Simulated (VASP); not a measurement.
Input of a VASP 6.6.1 run:

File POSCAR:

```
BeTe
1.0
    0.0260618416      2.8263992308      2.8263992308
    2.8263992308      0.0260618416      2.8263992308
    2.8263992308      2.8263992308      0.0260618416
Be Te
1 1
Direct
    0.0005241536      0.0005241536      0.0005241536
    0.2494758464      0.2494758464      0.2494758464
```

INCAR.step1

```
SYSTEM = BeTe
PREC     = Accurate       ! precision mode
ENCUT    = 520            ! plane-wave cutoff, eV
ISMEAR   = 0              ! smearing method
SIGMA    = 0.01           ! smearing width, eV
LREAL    = .False.        ! projectors in reciprocal space
LASPH    = .True.         ! aspherical terms in the spheres
NELM     = 60             ! most SCF steps
NBANDS   = 11             ! bands
GGA      = PE             ! functional
ALGO     = Normal         ! electronic algorithm
EDIFF    = 1E-4           ! SCF threshold, eV
LWAVE    = .True.         ! write WAVECAR
LCHARG   = .False.        ! write CHGCAR
```

Contents of INCAR.step2:

```
SYSTEM = BeTe
PREC     = Accurate       ! precision mode
ENCUT    = 520            ! plane-wave cutoff, eV
EDIFF    = 1E-7           ! SCF threshold, eV
ISMEAR   = 0              ! smearing method
SIGMA    = 0.01           ! smearing width, eV
LREAL    = .False.        ! projectors in reciprocal space
LASPH    = .True.         ! aspherical terms in the spheres
NELM     = 60             ! most SCF steps
ALGO     = Normal         ! electronic algorithm
ISIF     = 2              ! what is computed and relaxed
LWAVE    = .False.        ! write WAVECAR
LCHARG   = .True.         ! write CHGCAR
METAGGA  = R2SCAN         ! meta-GGA
LMIXTAU  = .True.       
LELF     = .True.         ! ELF
LVHAR    = .True.       
NBANDS   = 11             ! bands
ISTART   = 1
```

Contents of KPOINTS:

```
regular mesh
0
Gamma
  8 8 8
  0 0 0
```

Potentials or basis: VASP PAW PBE potentials, release 64 (Be, Te).

Run with:

```console
$ cat potpaw_PBE.64/Be/POTCAR potpaw_PBE.64/Te/POTCAR > POTCAR
$ cp INCAR.step1 INCAR
$ mpirun -np 1 vasp_std > vasp.out
$ cp INCAR.step2 INCAR
$ mpirun -np 1 vasp_std > vasp.out
```

(1) Predict the pressure.

(2) Estimate the band gap on the k mesh.

Results:

(1) 1.2 GPa.

(2) 2.28 eV (least direct gap 3.86 eV).

Caveat: the cell differs from its parent crystal (epitaxial 111 strain -1.0%); the PAW data sets were made with another functional, which shifts forces and pressure a little; spin-orbit coupling is left out, which moves the levels of the heavy elements.

Cost: the r2SCAN single point behind this (2 atoms in its input) took 76 s of wall time on one MPI rank of Intel Xeon Platinum 8559C (Emerald Rapids). The host was shared with other jobs, which can slow a run.
